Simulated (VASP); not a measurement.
## C: single point with PBE

The system is C, a slab with vacuum.

```
C
1.0
     2.46534    0.00000    0.00000
     1.23267    2.13504    0.00000
     0.00000    0.00000   26.78721
C
4
Direct
  0.00000 0.00000 0.43666
  0.66667 0.66667 0.43668
  0.66667 0.66667 0.56332
  0.33333 0.33333 0.56334
```

```
Program             : VASP 6.6.1
Task                : single point
Functional          : PBE
Potentials or basis : VASP PAW PBE potentials, release 64 (C)
Cutoff              : 520 eV
k mesh              : 15 × 15 × 1
Occupations         : gaussian, width 0.05 eV
Spin                : no spin polarisation
```

```yaml
Largest_force: 0.049 eV/Å
```

Forces on the atoms (eV/Å):
```
C    0.000  0.000 -0.049
C    0.000  0.000 -0.049
C    0.000  0.000  0.049
C    0.000  0.000  0.049
```

Run time: 2.4 min on 1 thread of Intel(R) Xeon(R) Processor (Emerald Rapids), on a shared host, peak memory 0.25 GiB.
